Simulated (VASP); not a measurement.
# B16P16H (a cell with a defect) in VASP: single point with PBE

Aim: the single point of B16P16H (a cell with a defect) with PBE.

Everything below comes from runs of VASP 6.6.1. Logs are shortened: lines on timing, memory, paths and dates and some standing lists are left out, and cuts for length are marked.

## 1. The cell of the first run

The cell holds a defect, 33 atoms: a = 7.878 Å, b = 7.878 Å, c = 7.878 Å, α = 109.47°, β = 109.47°, γ = 109.47°.

## 2. Single point, PBE

Contents of INCAR:

```
PREC = Accurate
ENCUT = 420
EDIFF = 1E-6
ISMEAR = -1
SIGMA = 0.01
LREAL = Auto
LASPH = True
NELM = 120
ALGO = Normal
ISIF = 2
LWAVE = False
LCHARG = True
GGA = PE
LELF = True
LVHAR = True
NELECT = 128.0
NBANDS = 86
GGA_COMPAT = False
```

Contents of KPOINTS:

```
regular mesh
0
Gamma
  1 1 1
```

Contents of POSCAR:

```
B16P16H
1.0
   -4.5480984036      4.5480984036     -4.5480984036
    4.5480984036      4.5480984036      4.5480984036
    4.5480984036     -4.5480984036     -4.5480984036
B P H
16 16 1
Direct
    0.0033150026      0.0033909510     -0.0003123499
    0.0023876594      0.2521647325      0.7483249477
    0.0042925128      0.5028734303      0.4976367884
    0.0021971337      0.7519710698      0.2485374807
    0.2520644017      0.0024499121      0.7483227765
    0.2479873539      0.2480401579      0.4949405687
    0.2517637505      0.5032384651      0.2497773835
    0.2533325772      0.7538288610     -0.0012053429
    0.5028129192      0.0042979263      0.4976896026
    0.5031709820      0.2517644340      0.2498370683
    0.5024848838      0.5025279113      0.0332938379
    0.5024571348      0.7575574830      0.7439964046
    0.7519044025      0.0022787208      0.2485528155
    0.7537254292      0.2534137923     -0.0011994970
    0.7575271207      0.5025269428      0.7437793233
    0.7558544520      0.7559149164      0.5060144470
    0.0045117813      0.0045958506      0.7519394557
    0.0015759349      0.2531044143      0.4987276707
    0.0027469411      0.5027617635      0.2487440454
    0.0028025351      0.7538746612     -0.0013532812
    0.2530406555      0.0016290713      0.4987225278
    0.2528571037      0.2529129305      0.2470728346
    0.2479411819      0.5031449138     -0.0001211106
    0.2520732197      0.7521943826      0.7477603558
    0.5026950121      0.0027843567      0.2487920879
    0.5030057827      0.2479725025     -0.0000236815
    0.5030965318      0.5031652206      0.7099686639
    0.5027341477      0.7556533271      0.4953954259
    0.7538126640      0.0028999412     -0.0013008407
    0.7521096813      0.2521732523      0.7477538711
    0.7556629823      0.5027893793      0.4953056030
    0.7595105521      0.7596123899      0.2624445614
    0.5775263141      0.5754375724      0.9353159783
```

Potentials or basis: VASP PAW PBE potentials, release 64 (B, P, H).

Started as:

```sh
$ cat potpaw_PBE.64/B/POTCAR potpaw_PBE.64/P/POTCAR potpaw_PBE.64/H/POTCAR > POTCAR
$ mpirun -np 1 vasp_gam > vasp.out
```

OUTCAR:

```text
PREC = Accurate
   ENCUT = 420
   EDIFF = 1E-6
   ISMEAR = -1
   LREAL = Auto
   LASPH = True
   NELM = 120
   ISIF = 2
   GGA = PE
   NELECT = 128.0

 ion  position               nearest neighbor table
   1  0.003  0.003  1.000-  17 1.96  22 1.96  20 1.96  29 1.96
   2  0.002  0.252  0.748-  23 1.96  17 1.97  18 1.97  30 1.97
   3  0.004  0.503  0.498-  31 1.95  19 1.96  24 1.96  18 1.96
   4  0.002  0.752  0.249-  19 1.97  32 1.97  21 1.97  20 1.98
   5  0.252  0.002  0.748-  26 1.96  17 1.97  21 1.97  24 1.97
   6  0.248  0.248  0.495-  27 1.93  21 1.96  18 1.96  22 1.98
   7  0.252  0.503  0.250-  19 1.96  23 1.96  28 1.97  22 1.97
   8  0.253  0.754  0.999-  23 1.96  25 1.96  24 1.97  20 1.97
   9  0.503  0.004  0.498-  28 1.95  25 1.96  30 1.96  21 1.96
  10  0.503  0.252  0.250-  25 1.96  26 1.96  31 1.97  22 1.97
  11  0.502  0.503  0.033-  33 1.28  26 1.94  23 1.94  32 1.96  27 2.55
  12  0.502  0.758  0.744-  27 1.93  28 1.95  24 1.97  29 1.97
  13  0.752  0.002  0.249-  25 1.97  32 1.97  18 1.97  29 1.97
  14  0.754  0.253  0.999-  26 1.96  19 1.96  30 1.97  29 1.97
  15  0.758  0.503  0.744-  27 1.93  31 1.95  30 1.97  20 1.97
  16  0.756  0.756  0.506-  32 1.94  17 1.95  28 1.97  31 1.97
  17  0.005  0.005  0.752-  16 1.95   1 1.96   5 1.97   2 1.97
  18  0.002  0.253  0.499-   3 1.96   6 1.96   2 1.97  13 1.97
  19  0.003  0.503  0.249-   3 1.96   7 1.96  14 1.96   4 1.97
  20  0.003  0.754  0.999-   1 1.96   8 1.97  15 1.97   4 1.98
  21  0.253  0.002  0.499-   9 1.96   6 1.96   5 1.97   4 1.97
  22  0.253  0.253  0.247-   1 1.96  10 1.97   7 1.97   6 1.98
  23  0.248  0.503  1.000-  11 1.94   7 1.96   8 1.96   2 1.96
  24  0.252  0.752  0.748-   3 1.96  12 1.97   5 1.97   8 1.97
  25  0.503  0.003  0.249-   9 1.96  10 1.96   8 1.96  13 1.97
  26  0.503  0.248  1.000-  11 1.94  10 1.96  14 1.96   5 1.96
  27  0.503  0.503  0.710-  33 1.49   6 1.93  12 1.93  15 1.93  11 2.55
  28  0.503  0.756  0.495-   9 1.95  12 1.95  16 1.97   7 1.97
  29  0.754  0.003  0.999-   1 1.96  14 1.97  12 1.97  13 1.97
  30  0.752  0.252  0.748-   9 1.96  15 1.97   2 1.97  14 1.97
  31  0.756  0.503  0.495-   3 1.95  15 1.95  16 1.97  10 1.97
  32  0.760  0.760  0.262-  16 1.94  11 1.96  13 1.97   4 1.97
  33  0.578  0.575  0.935-  11 1.28  27 1.49

  LATTYP: Found a body centered cubic cell.
 ALAT       =     9.0961968072

  Lattice vectors:

 A1 = (  -4.5480984036,   4.5480984036,  -4.5480984036)
 A2 = (   4.5480984036,   4.5480984036,   4.5480984036)
 A3 = (   4.5480984036,  -4.5480984036,  -4.5480984036)

Analysis of symmetry for initial positions (statically):
=====================================================================
 Subroutine PRICEL returns:
 Original cell was already a primitive cell.
[... 168 lines left out ...]
   POTIM  = 0.5000    time-step for ionic-motion
   TEBEG  =    0.0;   TEEND  =   0.0 temperature during run
   PSTRESS=    0.0 pullay stress
   NELECT =     128.0000    total number of electrons
   NUPDOWN=      -1.0000    fix difference up-down
   EMIN   =  10.00;   EMAX   =-10.00  energy-range for DOS
   EFERMI =   0.00;   METHOD = LEGACY
   ISMEAR =    -1;   SIGMA  =   0.01  broadening in eV -4-tet -1-fermi 0-gaus
   EFERMI_NEDOS =   21; number of points for ismear=-14 and -15
   IALGO  =     38    algorithm
   IMIX   =      4    mixing-type and parameters
     AMIX     =   0.40;   BMIX     =  1.00
     AMIX_MAG =   1.60;   BMIX_MAG =  1.00
  volume/ion in A,a.u.               =      11.40        76.95
  Fermi-wavevector in a.u.,A,eV,Ry     =   1.142777  2.159536 17.768395  1.305940
  Thomas-Fermi vector in A             =   2.279474
   LORBIT       =      0    0 simple, 1 ext, 2 COOP (PROOUT), +10 PAW based schemes
   GGA     = PE    functional components
   LHFCALC =     F    Hartree Fock is set to
   AEXX    =    0.0000 exact exchange contribution
   IVDW    =     0    specifies the selected vdW correction
   LEPSILON=     F    determine dielectric tensor
   LRPA    =     F    only Hartree local field effects (RPA)
 non-spin polarized calculation
  energy-cutoff  :      420.00
  volume of cell :      376.31
 maximum number of plane-waves:      3698
 NGX is ok and might be reduce to    54
   NGX = 27   NGY = 27   NGZ = 27

 number of electron     128.0000002 magnetization

 Free energy of the ion-electron system (eV)
  ---------------------------------------------------
  ext. energy  EPLUGINS =         0.00000000
  ---------------------------------------------------
  free energy    TOTEN  =      -210.91962665 eV

  energy without entropy =     -210.91962665  energy(sigma->0) =     -210.91962665

 E-fermi :   7.6916     XC(G=0): -10.8417

 val. band max:        7.4157813759   @ k =   0.0000   0.0000   0.0000
 cond. band min:       8.0022403641   @ k =   0.0000   0.0000   0.0000
 fundamental gap:      0.5864589881
 Fermi energy:         7.6915821219

 k-point     1 :       0.0000    0.0000    0.0000
  band No.  band energies     occupation
      1      -8.1104      2.00000
      2      -6.0937      2.00000
      3      -5.5101      2.00000
      4      -5.2434      2.00000
      5      -5.2414      2.00000
      6      -5.1847      2.00000
[... 68 lines left out ...]
     75      11.1053      0.00000
     76      11.1664      0.00000
 [bands above 76 left out]

------------------------ aborting loop because EDIFF is reached ----------------------------------------

  FORCE on cell =-STRESS in cart. coord.  units (eV):
  Direction    XX          YY          ZZ          XY          YZ          ZX
  --------------------------------------------------------------------------------------
  -------------------------------------------------------------------------------------
  Total       -0.8989793     -2.5103391     -0.9049370     -2.2459373      2.2640309     -2.9284542
  in kB       -3.8274604    -10.6879258     -3.8528257     -9.5622185      9.6392529    -12.4680769
  external PRESSURE =      -6.1227373 kB  Pullay stress =       0.0000000 kB

 VOLUME and BASIS-vectors are now :
 -----------------------------------------------------------------------------
  energy-cutoff  :      420.00
  volume of cell :      376.31
      direct lattice vectors                 reciprocal lattice vectors
    -4.548098404  4.548098404 -4.548098404     0.000000000  0.109936056 -0.109936056
     4.548098404  4.548098404  4.548098404     0.109936056  0.109936056  0.000000000
     4.548098404 -4.548098404 -4.548098404     0.109936056  0.000000000 -0.109936056

 POSITION                                       TOTAL-FORCE (eV/Angst)
 -----------------------------------------------------------------------------------
      4.54702     -4.51618     -4.54633         0.098295      0.080965     -0.099193
      4.53947     -2.24573     -2.26744        -0.018721     -0.073815     -0.015940
      4.53090      0.04334      0.00429         0.067962      0.004726     -0.071413
      4.54042      2.29966      2.27967        -0.016404     -0.124848      0.040938
      2.26817     -2.24589     -4.53872         0.015513     -0.071015      0.018864
      2.25128      0.00494     -2.25080         0.152857      0.103068     -0.150488
[... 25 lines left out ...]
      1.19409      5.71550     -1.19316         0.238794      0.049048     -0.237268
      4.24441      0.98988     -4.26341         0.141393     -0.144586     -0.140417
 -----------------------------------------------------------------------------------
    total drift:                               -0.001395      0.003080      0.001034

  FREE ENERGIE OF THE ION-ELECTRON SYSTEM (eV)
  ---------------------------------------------------
  free  energy   TOTEN  =      -210.9196266503 eV

  energy  without entropy=     -210.9196266503  energy(sigma->0) =     -210.91962665
```

OSZICAR:

```text
N       E                     dE             d eps       ncg     rms          rms(c)
DAV:   1     0.735304631237E+03    0.73530E+03   -0.57165E+04   172   0.119E+03
DAV:   2    -0.135144685570E+03   -0.87045E+03   -0.81082E+03   240   0.245E+02
DAV:   3    -0.221158345251E+03   -0.86014E+02   -0.83053E+02   216   0.731E+01
DAV:   4    -0.223142619150E+03   -0.19843E+01   -0.19724E+01   200   0.129E+01
DAV:   5    -0.223183895754E+03   -0.41277E-01   -0.41203E-01   200   0.180E+00    0.294E+01
DAV:   6    -0.212655509530E+03    0.10528E+02   -0.21483E+01   184   0.109E+01    0.160E+01
DAV:   7    -0.211029578365E+03    0.16259E+01   -0.51040E+00   216   0.544E+00    0.473E+00
DAV:   8    -0.210907163425E+03    0.12241E+00   -0.43716E-01   184   0.183E+00    0.145E+00
DAV:   9    -0.210918459118E+03   -0.11296E-01   -0.43249E-02   192   0.613E-01    0.335E-01
DAV:  10    -0.210918963869E+03   -0.50475E-03   -0.30488E-03   200   0.156E-01    0.113E-01
DAV:  11    -0.210919531697E+03   -0.56783E-03   -0.53668E-04   200   0.756E-02    0.483E-02
DAV:  12    -0.210919611664E+03   -0.79967E-04   -0.54973E-05   184   0.252E-02    0.192E-02
DAV:  13    -0.210919625665E+03   -0.14001E-04   -0.18686E-05   192   0.139E-02    0.741E-03
DAV:  14    -0.210919626776E+03   -0.11108E-05   -0.87534E-07   128   0.319E-03    0.421E-03
DAV:  15    -0.210919626650E+03    0.12585E-06   -0.36014E-07   104   0.168E-03
   1 F= -.21091963E+03 E0= -.21091963E+03  d E =-.640095E-12
```

It took 57 s on 1 thread of Intel Xeon 8481C, shared host; peak memory 0.37 GiB.

Results:

| Property | Result |
| --- | --- |
| Free energy | -210.9196 eV |
| Largest force | 0.361 eV/Å |

Forces on the atoms (eV/Å):
```
B    0.098  0.081 -0.099
B   -0.019 -0.074 -0.016
B    0.068  0.005 -0.071
B   -0.016 -0.125  0.041
B    0.016 -0.071  0.019
B    0.153  0.103 -0.150
B   -0.062 -0.088  0.069
B    0.045  0.061 -0.108
B    0.068  0.004 -0.070
B   -0.071 -0.092  0.062
B   -0.054  0.353  0.047
B   -0.003 -0.117  0.016
B   -0.039 -0.121  0.017
B    0.111  0.062 -0.041
B   -0.016 -0.114  0.001
B    0.085  0.197 -0.080
P    0.135  0.043 -0.137
P   -0.135  0.032  0.048
P    0.053 -0.028 -0.031
P   -0.117 -0.051  0.121
P   -0.047  0.035  0.134
P    0.036  0.106 -0.031
P   -0.022 -0.081  0.194
P    0.011  0.081  0.006
P    0.029 -0.030 -0.057
P   -0.194 -0.089  0.015
P   -0.091 -0.027  0.096
P   -0.165  0.001  0.108
P   -0.122 -0.049  0.116
P   -0.005  0.080 -0.008
P   -0.110  0.008  0.169
P    0.239  0.049 -0.237
H    0.141 -0.145 -0.140
```

Caveat: the k points lie up to 0.98 Å⁻¹ apart, too coarse for converged energies, forces and pressures; the cell carries a net charge on a neutralising background, which shifts energy and pressure; the cell is charged against a uniform background, so pressure and absolute levels hang on convention.
